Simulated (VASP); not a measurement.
Write the native input for VASP 6.6.1 that does the following.

- Task: single point
- Functional: r2SCAN
- Potentials or basis: VASP PAW PBE potentials, release 64 (Cr_pv)
- Cutoff: 520 eV
- k mesh: 10 × 10 × 15
- Occupations: fermi-dirac, width 0.1 eV
- Spin: no spin polarisation
- Dipole correction: no
- Further INCAR settings: ALGO = Normal; EDIFF = 1e-07; NBANDS = 25

Crystal: Cr.

```
Cr
1.0
     4.31493    0.00000    0.00000
    -2.15746    3.73684    0.00000
     0.00000    0.00000    2.32821
Cr
3
Direct
  0.00000 0.00000 0.00000
  0.33333 0.66667 0.50000
  0.66667 0.33333 0.50000
```

This isn't the form of Cr at room conditions, which is bcc.

The input as run:

POSCAR

```
Cr
1.0
    4.3149268478      0.0000000000      0.0000000000
   -2.1574634239      3.7368362657      0.0000000000
    0.0000000000      0.0000000000      2.3282081817
Cr
3
Direct
    0.0000000000      1.0000000000      0.0000000000
    0.3333333333      0.6666666667      0.5000000000
    0.6666666667      0.3333333333      0.5000000000
```

INCAR.step1

```
SYSTEM = Cr
  PREC = Accurate
  ENCUT = 520
  ISMEAR = -1
  SIGMA = 0.1
  LREAL = .False.
  LASPH = .True.
  NELM = 100
  NBANDS = 25
  GGA = PE
  ALGO = Normal
  EDIFF = 1E-4
  LWAVE = .True.
  LCHARG = .False.
```

INCAR.step2

```
SYSTEM = Cr
  PREC = Accurate
  ENCUT = 520
  EDIFF = 1E-7
  ISMEAR = -1
  SIGMA = 0.1
  LREAL = .False.
  LASPH = .True.
  NELM = 100
  ALGO = Normal
  ISIF = 2
  LWAVE = .False.
  LCHARG = .False.
  METAGGA = R2SCAN
  LMIXTAU = .True.
  NBANDS = 25
  ISTART = 1
```

KPOINTS

```
Automatic mesh
0
Gamma
  10 10 15
  0 0 0
```

Potentials or basis: VASP PAW PBE potentials, release 64 (Cr_pv).

Run with:

```bash
$ cat potpaw_PBE.64/Cr_pv/POTCAR > POTCAR
$ cp INCAR.step1 INCAR
$ mpirun -np 1 vasp_std > vasp.out
$ cp INCAR.step2 INCAR
$ mpirun -np 1 vasp_std > vasp.out
```

It gave:

```yaml
Pressure: -16.1 GPa
Band_gap_on_the_k_mesh: zero (bands 18 and 19 overlap by 0.51 eV)
```

Caveat: the cell stands under tension; the PAW data sets were made with another functional, which shifts forces and pressure a little; the run has no spin polarisation.

Run time: 2.3 min on 1 thread of Intel(R) Xeon(R) 6975P-C (Granite Rapids), on a shared host, peak memory 0.21 GiB.
